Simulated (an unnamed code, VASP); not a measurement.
Two plane-wave programs on SiC

```xyz
8
Lattice="4.3563 0.0000 0.0000 0.0000 -4.3563 0.0000 0.0000 0.0000 -4.3563" Properties=species:S:1:pos:R:3 pbc="T T T"
Si   -0.0462    0.0462    0.0462
Si    2.1781   -2.1781    0.0000
Si    2.1781    0.0000   -2.1781
Si    0.0000   -2.1781   -2.1781
C     3.2672   -3.2672   -3.2672
C     1.0891   -1.0891   -3.2672
C     1.0891   -3.2672   -1.0891
C     3.2672   -1.0891   -1.0891
```

Alike in both runs: task single point; functional r2SCAN; k mesh 6 × 6 × 6; occupations gaussian, width 0.05 eV; no spin polarisation.

```csv
,VASP,unnamed code
version,VASP 6.6.1,unnamed code
potentials or method,"VASP PAW PBE potentials, release 64 (Si, C)","scalar-relativistic, plane waves, PAW"
plane-wave cutoff (eV),520,500
valence electrons in the cell,32,32
```

|  | VASP | unnamed code | unnamed code less VASP |
| --- | --- | --- | --- |
| gap on the k mesh at the Fermi level (eV) | 1.54 | 1.53 | -0.011 |
| least direct gap on the mesh (eV) | 1.54 | 1.53 | -0.011 |
| pressure (GPa) | 0.1 | 0.3 | +0.19 |
| traceless stress, the component that is largest in VASP (GPa) | -0.87 | -0.88 | -0.008 |
| rms of the force components (eV/Å) | 0.557 | 0.559 | +0.0018 |

VASP's potentials were made for PBE, not for r2SCAN. Atom by atom the forces differ by 0.002 eV/Å (rms over components).

Run times:

|  | VASP | unnamed code |
| --- | --- | --- |
| wall time | not given | 15 s |
| run on | 1 core | 1 thread |
| processor | Intel Xeon 6975P-C (Granite Rapids) | Intel Xeon Platinum 8259CL (Skylake/Cascade Lake) |
| launch command | `mpirun -np 1 vasp_std > vasp.out` | `dft run input.yaml --threads 1 --pin off --max-ram 2560MiB --backend cpu --events-out ev --progress --plain --runs-dir out` |

Each time is that of a single run on a host shared with other jobs, which can slow it. A time includes anything else that the run computed. The unnamed code was a development build. These times show the scale of the cost.
